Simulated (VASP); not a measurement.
# Si63W (a cell with a defect): single point with PBE

System: Si63W (a cell with a defect).

```
CELL_PARAMETERS angstrom
6.65089 6.65089 3.84477
-9.97633 3.32544 1.92239
3.32544 -9.97633 9.61193
ATOMIC_POSITIONS crystal
W 0.13035 0.97244 0.96739
Si 0.38027 0.70568 0.70514
Si 0.13393 0.70814 0.20591
Si 0.63263 0.45370 0.45434
Si 0.88815 0.19949 0.20049
Si 0.38049 0.45087 0.95501
Si 0.63110 0.20554 0.70238
Si 0.13294 0.45446 0.45417
Si 0.38609 0.20206 0.20063
Si 0.13325 0.20494 0.70413
Si 0.88238 0.95376 0.45628
Si 0.64182 0.95410 0.95548
Si 0.88180 0.70494 0.70586
Si 0.38352 0.95519 0.45454
Si 0.63379 0.70156 0.20529
Si 0.88608 0.45690 0.95376
Si 0.11963 0.55447 0.04571
Si 0.36526 0.29190 0.79644
Si 0.61666 0.04603 0.54392
Si 0.11883 0.29556 0.29529
Si 0.37593 0.04281 0.04162
Si 0.11652 0.04540 0.54459
Si 0.86528 0.79247 0.29823
Si 0.61331 0.79468 0.79481
Si 0.86556 0.54514 0.54574
Si 0.36745 0.79607 0.29519
Si 0.61204 0.53827 0.04619
Si 0.11513 0.80304 0.80225
Si 0.36477 0.54606 0.54570
Si 0.86400 0.29975 0.79220
Si 0.62091 0.29478 0.29471
Si 0.87554 0.03976 0.03980
Si 0.04082 0.14988 0.95126
Si 0.29168 0.88450 0.70621
Si 0.54363 0.63348 0.45533
Si 0.04287 0.88630 0.20991
Si 0.29848 0.63428 0.95394
Si 0.04460 0.63424 0.45559
Si 0.79978 0.38086 0.20390
Si 0.54012 0.38373 0.70493
Si 0.79577 0.13363 0.45403
Si 0.29597 0.38275 0.20468
Si 0.55475 0.13321 0.95346
Si 0.04588 0.38612 0.70474
Si 0.29438 0.13398 0.45406
Si 0.79166 0.88294 0.70496
Si 0.54719 0.88290 0.20523
Si 0.78523 0.62775 0.95385
Si 0.20310 0.61898 0.79612
Si 0.45332 0.36607 0.54450
Si 0.70988 0.11431 0.29266
Si 0.20237 0.37349 0.04848
Si 0.45731 0.11418 0.79437
Si 0.20848 0.11713 0.29353
Si 0.94789 0.85362 0.04800
Si 0.70297 0.86547 0.54535
Si 0.95671 0.61413 0.29484
Si 0.46348 0.86391 0.04371
Si 0.70149 0.61478 0.79402
Si 0.20506 0.86645 0.54522
Si 0.45438 0.61510 0.29506
Si 0.95552 0.36569 0.54430
Si 0.71056 0.36503 0.04464
Si 0.94867 0.11790 0.78975
```

```
Program             : VASP 6.6.1
Task                : single point
Functional          : PBE
Potentials or basis : VASP PAW PBE potentials, release 64 (W_sv, Si)
Cutoff              : 520 eV
k mesh              : 1 × 1 × 1
Occupations         : gaussian, width 0.05 eV
Spin                : collinear spin
```

```yaml
Largest_force: 0.367 eV/Å
Net_moment: -1.02 μB per cell
Site_moments: W -0.71; Si +0.00, -0.00, +0.01, +0.02, -0.01 (each value once) μB
Valence_electrons_inside_the_program's_atomic_spheres: W 12.05; Si 1.68, 1.67, 1.66, 1.69, 1.72, 1.73 (each value once)
```

Forces in eV/Å, atoms in the order of the input:
```
W   -0.173 -0.149 -0.287
Si  -0.011 -0.054 -0.038
Si   0.021 -0.022  0.002
Si  -0.098 -0.089  0.026
Si   0.012  0.007  0.095
Si  -0.012  0.028 -0.023
Si   0.032  0.005 -0.016
Si  -0.013 -0.004  0.005
Si  -0.100 -0.080 -0.022
Si  -0.005  0.019  0.031
Si  -0.036  0.026  0.018
Si   0.027  0.040 -0.118
Si  -0.112 -0.113 -0.095
Si   0.003  0.008  0.046
Si  -0.006 -0.026  0.025
Si   0.015 -0.010  0.015
Si  -0.007 -0.022 -0.035
Si  -0.014  0.009  0.000
Si   0.006  0.009 -0.002
Si   0.012  0.009  0.012
Si   0.033  0.059  0.230
Si  -0.027  0.019 -0.015
Si   0.000 -0.016 -0.061
Si  -0.013  0.024  0.018
Si   0.061  0.050  0.006
Si   0.026 -0.008 -0.040
Si  -0.015 -0.009  0.040
Si   0.088 -0.113  0.051
Si  -0.020 -0.005 -0.047
Si  -0.028 -0.003  0.034
Si   0.086  0.086 -0.001
Si  -0.017  0.010  0.101
Si   0.056  0.045  0.018
Si  -0.054  0.230  0.055
Si   0.005  0.027  0.013
Si   0.075  0.014  0.099
Si  -0.007 -0.001 -0.008
Si   0.005  0.017  0.013
Si  -0.017  0.002 -0.020
Si   0.043 -0.019 -0.026
Si   0.011  0.000  0.005
Si  -0.017  0.004 -0.002
Si  -0.059  0.054 -0.032
Si  -0.006  0.003 -0.053
Si   0.016 -0.038  0.022
Si  -0.078  0.079  0.074
Si  -0.016 -0.050  0.047
Si   0.033 -0.001 -0.152
Si   0.119 -0.036  0.023
Si   0.036  0.012  0.008
Si   0.002 -0.008 -0.023
Si   0.009  0.037  0.114
Si  -0.006  0.002  0.010
Si   0.006 -0.019 -0.041
Si   0.031  0.052  0.042
Si  -0.005  0.012 -0.041
Si  -0.012  0.020 -0.016
Si   0.060 -0.087 -0.046
Si   0.067 -0.017  0.052
Si  -0.025 -0.059 -0.055
Si  -0.021  0.004 -0.003
Si   0.005 -0.001  0.007
Si  -0.006  0.014  0.039
Si   0.036  0.021 -0.075
```

Levels at points of the mesh, in eV from the Fermi level:
Spin up:
```csv
k point,band 129,band 130,band 131,band 132,band 133,band 134,band 135,band 136
"(0.00, 0.00, 0.00)",-0.36,-0.29,-0.20,-0.08,0.35,0.54,1.14,1.19
```
Spin down:
```
           k point  band 131  band 132  band 133  band 134  band 135  band 136
(0.00, 0.00, 0.00)     -0.21     -0.09     -0.04      0.03      1.06      1.11
```

Wall time 3.5 min on 1 × NVIDIA H100 80GB with 1 thread of AMD EPYC 7R13 Processor (Zen 3), with other jobs on the host, peak memory 2 GiB.

Caveat: the k points lie up to 0.67 Å⁻¹ apart; the cell carries a net charge on a neutralising background, which shifts energy and pressure; the cell is charged against a uniform background, so pressure and absolute levels hang on convention; spin-orbit coupling is left out, which moves the levels of the heavy elements.
